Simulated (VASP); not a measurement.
# Si (Imma) in VASP: further runs

The runs below take Si through single point, relaxation of the atoms, with PBEsol.

Program: VASP 6.6.1. These are calculated values, not measurements. Logs are shortened: lines on timing, memory, paths and dates and some standing lists are left out, and cuts for length are marked.

## Step 1: The cell of the first run

Symmetry: Imma, No. 74, orthorhombic system. Conventional cell: a = 3.804 Å, b = 3.865 Å, c = 5.379 Å, α = 90.00°, β = 90.00°, γ = 90.00°. Within 3.1 Å of Si (site symmetry mm2) lie 4 Si at 2.34 to 2.35 Å.

## Step 2: Single point, PBEsol (strained cell)

Contents of INCAR:

```
PREC     = Accurate       # precision mode
ENCUT    = 500            # plane-wave cutoff, eV
EDIFF    = 1E-6           # SCF threshold, eV
ISMEAR   = 0              # smearing method
SIGMA    = 0.02           # smearing width, eV
LREAL    = F              # projectors in reciprocal space
LASPH    = T              # aspherical terms in the spheres
NELM     = 120            # most SCF steps
ALGO     = Normal         # electronic algorithm
ISIF     = 2              # what is computed and relaxed
LWAVE    = F              # write WAVECAR
LCHARG   = T              # write CHGCAR
GGA      = PS             # functional
LELF     = T              # ELF
LVHAR    = T            
NBANDS   = 11             # bands
GGA_COMPAT= F
```

Contents of KPOINTS:

```
Automatic mesh
0
Gamma
  10 10 10
```

Contents of POSCAR:

```
Si
1.0
    0.0217338523      2.7112980716      2.6895642193
    2.7112980716      0.0217338523      2.6895642193
    2.7330319238      2.7330319238     -0.0000000001
Si
2
Direct
    0.0011449448      0.0011449448     -0.0011449448
    0.2488550552      0.2488550552      0.2511449448
```

Potentials or basis: VASP PAW PBE potentials, release 64 (Si).

Run with:

```bash
$ cat potpaw_PBE.64/Si/POTCAR > POTCAR
$ mpirun -np 1 vasp_std > vasp.out
```

OUTCAR:

```text
PREC = Accurate
   ENCUT = 500
   EDIFF = 1E-6
   ISMEAR = 0
   LREAL = F
   LASPH = T
   NELM = 120
   ISIF = 2
   GGA = PS

 ion  position               nearest neighbor table
   1  0.001  0.001  0.999-   2 2.34   2 2.34   2 2.35   2 2.35
   2  0.249  0.249  0.251-   1 2.34   1 2.34   1 2.35   1 2.35

  LATTYP: Found a body centered orthorhombic cell.
 ALAT       =     3.8036181958
 B/A-ratio  =     1.0161616161
 C/A-ratio  =     1.4142135624

  Lattice vectors:

 A1 = (   2.7112980715,   0.0217338522,  -2.6895642194)
 A2 = (  -2.7112980716,  -0.0217338523,  -2.6895642193)
 A3 = (   0.0217338523,   2.7112980716,   2.6895642193)

Analysis of symmetry for initial positions (statically):
=====================================================================
 Subroutine PRICEL returns:
 Original cell was already a primitive cell.

 Routine SETGRP: Setting up the symmetry group for a
 body centered orthorhombic supercell.

 Subroutine GETGRP returns: Found  8 space group operations
 (whereof  4 operations were pure point group operations)
 out of a pool of  8 trial point group operations.

The static configuration has the point symmetry C_2v.
 The point group associated with its full space group is D_2h.

Analysis of symmetry for dynamics (positions and initial velocities):
=====================================================================
 Subroutine PRICEL returns:
 Original cell was already a primitive cell.

 Routine SETGRP: Setting up the symmetry group for a
 body centered orthorhombic supercell.

 Subroutine GETGRP returns: Found  8 space group operations
 (whereof  4 operations were pure point group operations)
 out of a pool of  8 trial point group operations.

The dynamic configuration has the point symmetry C_2v.
 The point group associated with its full space group is D_2h.

 Subroutine INISYM returns: Found  8 space group operations
 (whereof  4 operations are pure point group operations),
 and found     1 'primitive' translations

----------------------------------------------------------------------------------------

                                     Primitive cell

  volume of cell :      39.5402

  direct lattice vectors                    reciprocal lattice vectors
     0.021733852  2.711298072  2.689564219    -0.185903722  0.185903722  0.185903722
     2.711298072  0.021733852  2.689564219     0.185903722 -0.185903722  0.185903722
     2.733031924  2.733031924 -0.000000000     0.182947003  0.182947003 -0.185903722

  length of vectors
     3.819079115  3.819079115  3.865090813     0.321994693  0.321994693  0.318589714

  position of ions in fractional coordinates (direct lattice)
     0.001144945  0.001144945  0.998855055
     0.248855055  0.248855055  0.251144945

  ion indices of the primitive-cell ions
   primitive index   ion index
                 1           1
                 2           2

----------------------------------------------------------------------------------------

 KPOINTS: Automatic mesh

Automatic generation of k-mesh.
 Grid dimensions read from file:
 generate k-points for:   10   10   10

 Generating k-lattice:

  Cartesian coordinates                     Fractional coordinates (reciprocal lattice)
    -0.018590372  0.018590372  0.018590372     0.100000000 -0.000000000 -0.000000000
     0.018590372 -0.018590372  0.018590372    -0.000000000  0.100000000 -0.000000000
     0.018294700  0.018294700 -0.018590372    -0.000000000 -0.000000000  0.100000000

  Length of vectors
     0.032199469  0.032199469  0.031858971

  Shift w.r.t. Gamma in fractional coordinates (k-lattice)
     0.000000000  0.000000000  0.000000000

 Subroutine IBZKPT returns following result:
 ===========================================

 Found    171 irreducible k-points:

 Following reciprocal coordinates:
            Coordinates               Weight
  0.000000  0.000000  0.000000      1.000000
  0.100000 -0.000000  0.000000      4.000000
  0.200000 -0.000000  0.000000      4.000000
  0.300000  0.000000 -0.000000      4.000000
  0.400000 -0.000000  0.000000      4.000000
  0.500000  0.000000 -0.000000      2.000000
[... 16 lines left out ...]
  0.300000  0.300000  0.000000      2.000000
  0.400000  0.300000  0.000000      4.000000
 [... further k-points ...]
   k-points           NKPTS =    171   k-points in BZ     NKDIM =    171   number of bands    NBANDS=     11
   number of dos      NEDOS =    301   number of ions     NIONS =      2
   total plane-waves  NPLWV =  21952
   dimension x,y,z NGX =    28 NGY =   28 NGZ =   28
   dimension x,y,z NGXF=    56 NGYF=   56 NGZF=   56
   ions per type =               2
   NGX,Y,Z   is equivalent  to a cutoff of  12.19, 12.19, 12.04 a.u.
   NGXF,Y,Z  is equivalent  to a cutoff of  24.38, 24.38, 24.09 a.u.
 SYSTEM =  unknown system
   PREC   = accura    normal or accurate (medium, high low for compatibility)
   ISTART =      0    job   : 0-new  1-cont  2-samecut
   ICHARG =      2    charge: 1-file 2-atom 10-const
   ISPIN  =      1    spin polarized calculation?
   LNONCOLLINEAR =      F non collinear calculations
   LSORBIT =      F    spin-orbit coupling
   LASPH  =      T    aspherical Exc in radial PAW
   ENCUT  =  500.0 eV  36.75 Ry    6.06 a.u.   6.96  6.96  7.05*2*pi/ulx,y,z
   NELM   =    120;   NELMIN=  2; NELMDL= -5     # of ELM steps
   EDIFF  = 0.1E-05   stopping-criterion for ELM
   LREAL  =      F    real-space projection
[... 7 lines left out ...]
   TEBEG  =    0.0;   TEEND  =   0.0 temperature during run
   PSTRESS=    0.0 pullay stress
   NELECT =       8.0000    total number of electrons
   NUPDOWN=      -1.0000    fix difference up-down
   EMIN   =  10.00;   EMAX   =-10.00  energy-range for DOS
   EFERMI =   0.00;   METHOD = LEGACY
   ISMEAR =     0;   SIGMA  =   0.02  broadening in eV -4-tet -1-fermi 0-gaus
   EFERMI_NEDOS =   21; number of points for ismear=-14 and -15
   IALGO  =     38    algorithm
   IMIX   =      4    mixing-type and parameters
     AMIX     =   0.40;   BMIX     =  1.00
     AMIX_MAG =   1.60;   BMIX_MAG =  1.00
  volume/ion in A,a.u.               =      19.77       133.42
  Fermi-wavevector in a.u.,A,eV,Ry     =   0.961078  1.816174 12.567307  0.923671
  Thomas-Fermi vector in A             =   2.090418
   LORBIT       =      0    0 simple, 1 ext, 2 COOP (PROOUT), +10 PAW based schemes
   GGA     = PS    functional components
   LHFCALC =     F    Hartree Fock is set to
   AEXX    =    0.0000 exact exchange contribution
   IVDW    =     0    specifies the selected vdW correction
   LEPSILON=     F    determine dielectric tensor
   LRPA    =     F    only Hartree local field effects (RPA)
 non-spin polarized calculation
 Gauss-broadening in eV      SIGMA  =   0.02
  energy-cutoff  :      500.00
  volume of cell :       39.54
 maximum number of plane-waves:      1015
   NGX = 13   NGY = 13   NGZ = 15

 number of electron       8.0000001 magnetization

 Free energy of the ion-electron system (eV)
  ---------------------------------------------------
  ext. energy  EPLUGINS =         0.00000000
  ---------------------------------------------------
  free energy    TOTEN  =       -11.48698753 eV

  energy without entropy =      -11.48698753  energy(sigma->0) =      -11.48698753

 E-fermi :   6.1407     XC(G=0):  -9.6023

 val. band max:        5.9794557970   @ k =   0.0000   0.0000   0.0000
 cond. band min:       6.2980407558   @ k =   0.4000   0.4000   0.0000
 fundamental gap:      0.3185849588
 Fermi energy:         6.1406579861

 k-point     1 :       0.0000    0.0000    0.0000
  band No.  band energies     occupation
      1      -6.1592      2.00000
      2       5.8235      2.00000
      3       5.9542      2.00000
      4       5.9795      2.00000
      5       8.3623      0.00000
      6       8.3959      0.00000
      7       8.5414      0.00000
      8       9.4134      0.00000
      9      13.5429      0.00000
     10      13.6832      0.00000
     11      13.6870      0.00000

 k-point     2 :       0.1000   -0.0000    0.0000
  band No.  band energies     occupation
      1      -6.0247      2.00000
      2       4.8254      2.00000
      3       5.6161      2.00000
      4       5.7522      2.00000
      5       8.4087      0.00000
      6       8.6668      0.00000
      7       8.7882      0.00000
      8      10.3493      0.00000
      9      13.1511      0.00000
     10      13.2985      0.00000
     11      14.2625      0.00000

 k-point     3 :       0.2000   -0.0000    0.0000
  band No.  band energies     occupation
      1      -5.6271      2.00000
      2       2.9349      2.00000
      3       5.2233      2.00000
      4       5.3557      2.00000
      5       8.0443      0.00000
      6       9.1825      0.00000
      7       9.2945      0.00000
      8      12.0624      0.00000
      9      12.8108      0.00000
     10      12.9627      0.00000
     11      14.8978      0.00000

 k-point     4 :       0.3000    0.0000   -0.0000
  band No.  band energies     occupation
      1      -4.9923      2.00000
      2       1.1097      2.00000
      3       4.8816      2.00000
      4       5.0120      2.00000
      5       7.6695      0.00000
      6       9.3214      0.00000
      7       9.4462      0.00000
      8      13.3890      0.00000
      9      13.4306      0.00000
     10      13.6110      0.00000
     11      14.7052      0.00000
[... 239 lines left out ...]
 k-point    22 :      -0.2000    0.2000    0.0000
  band No.  band energies     occupation
      1      -4.7686      2.00000
      2       1.4509      2.00000
      3       2.8891      2.00000
      4       4.9566      2.00000
      5       8.6383      0.00000
      6       9.8250      0.00000
      7      10.1634      0.00000
      8      11.5436      0.00000
      9      11.8292      0.00000
     10      16.7352      0.00000
     11      16.9335      0.00000

 k-point    23 :       0.3000    0.3000    0.0000
  band No.  band energies     occupation
      1      -4.5729      2.00000
      2       1.5324      2.00000
      3       3.5051      2.00000
      4       3.7115      2.00000
      5       6.6097      0.00000
      6       8.2054      0.00000
      7      12.5727      0.00000
      8      12.6098      0.00000
      9      15.1768      0.00000
     10      15.3160      0.00000
     11      18.3561      0.00000

 k-point    24 :       0.4000    0.3000    0.0000
  band No.  band energies     occupation
      1      -3.9438      2.00000
      2       0.5190      2.00000
      3       3.0403      2.00000
      4       3.2950      2.00000
      5       6.7472      0.00000
      6       8.0959      0.00000
      7      12.9003      0.00000
      8      12.9728      0.00000
      9      16.3676      0.00000
     10      16.8092      0.00000
     11      18.0474      0.00000

 [... further k-points ...]

------------------------ aborting loop because EDIFF is reached ----------------------------------------

  FORCE on cell =-STRESS in cart. coord.  units (eV):
  Direction    XX          YY          ZZ          XY          YZ          ZX
  --------------------------------------------------------------------------------------
  -------------------------------------------------------------------------------------
  Total        0.3069126      0.3069126      0.4863502     -0.2941931      0.0000000      0.0000000
  in kB       12.4361722     12.4361722     19.7070296    -11.9207778      0.0000000      0.0000000
  external PRESSURE =      14.8597914 kB  Pullay stress =       0.0000000 kB

 VOLUME and BASIS-vectors are now :
 -----------------------------------------------------------------------------
  energy-cutoff  :      500.00
  volume of cell :       39.54
      direct lattice vectors                 reciprocal lattice vectors
     0.021733852  2.711298072  2.689564219    -0.185903722  0.185903722  0.185903722
     2.711298072  0.021733852  2.689564219     0.185903722 -0.185903722  0.185903722
     2.733031924  2.733031924 -0.000000000     0.182947003  0.182947003 -0.185903722

 POSITION                                       TOTAL-FORCE (eV/Angst)
 -----------------------------------------------------------------------------------
      2.73303      2.73303      0.00616         0.000000      0.000000      0.000540
      1.36652      1.36652      1.33862        -0.000000     -0.000000     -0.000540
 -----------------------------------------------------------------------------------
    total drift:                               -0.000000      0.000000      0.000000

  FREE ENERGIE OF THE ION-ELECTRON SYSTEM (eV)
  ---------------------------------------------------
  free  energy   TOTEN  =       -11.4869875324 eV

  energy  without entropy=      -11.4869875324  energy(sigma->0) =      -11.48698753
```

Wall time 52 s (1 thread of Intel Xeon 8259CL, shared host); peak memory 0.19 GiB.

Results:

```yaml
Free_energy: -11.4870 eV
Pressure: 1.5 GPa
Band_gap_on_the_k_mesh: 0.32 eV (least direct gap 2.38 eV)
```

Stress tensor (GPa, compression positive):
```
 1.24 -1.19  0.00
-1.19  1.24  0.00
 0.00  0.00  1.97
```

Caveat: the cell differs from its parent crystal (strained cell); the PAW data sets were made with another functional, which shifts forces and pressure a little. A k mesh can miss the band edges.

## Step 3: Single point, PBEsol (strained cell)

Contents of INCAR:

```
SYSTEM = Si
PREC = Accurate
ENCUT = 500
EDIFF = 1E-6
ISMEAR = 0
SIGMA = 0.02
LREAL = .FALSE.
LASPH = .TRUE.
NELM = 120
ALGO = Normal
ISIF = 2
LWAVE = .FALSE.
LCHARG = .FALSE.
GGA = PS
NBANDS = 11
GGA_COMPAT = .FALSE.
```

Contents of KPOINTS:

```
Automatic mesh
0
G
  10 10 10
  0 0 0
```

Contents of POSCAR:

```
Si
1.0
    0.0211673816      2.7107316009      2.6895642193
    2.7107316009      0.0211673816      2.6895642193
    2.7318989825      2.7318989825      0.0000000000
Si
2
Direct
    0.0011229877      0.0011229877     -0.0011229877
    0.2488770123      0.2488770123      0.2511229877
```

Potentials or basis: VASP PAW PBE potentials, release 64 (Si).

Run with:

```bash
$ cat potpaw_PBE.64/Si/POTCAR > POTCAR
$ mpirun -np 1 vasp_std > vasp.out
```

It took 46 s on 1 thread of Intel Xeon 8259CL, shared host; peak memory 0.19 GiB.

The run converged. Its results:

```
Free energy            : -11.4870 eV
Pressure               : 1.5 GPa
Band gap on the k mesh : 0.32 eV (least direct gap 2.39 eV)
```

Stress tensor (GPa, compression positive):
```
 1.29 -1.16  0.00
-1.16  1.29  0.00
 0.00  0.00  2.00
```

Levels at points of the mesh, in eV from the valence-band top:
```tsv
k point	band 2	band 3	band 4	band 5	band 6	band 7
(0.00, 0.00, 0.00)	-0.15	-0.02	0.00	2.39	2.42	2.56
(0.50, 0.00, 0.00)	-7.12	-1.38	-1.26	1.36	3.11	3.24
(0.50, 0.50, 0.00)	-7.87	-3.11	-2.90	0.34	0.58	10.06
(0.00, 0.00, 0.50)	-7.15	-1.24	-1.22	1.53	3.24	3.25
(0.50, 0.00, 0.50)	-7.95	-2.95	-2.95	0.52	0.52	10.09
```

Caveat: the cell differs from its parent crystal (strained cell); the PAW data sets were made with another functional, which shifts forces and pressure a little.

(Part 1 of 2 ends here.)
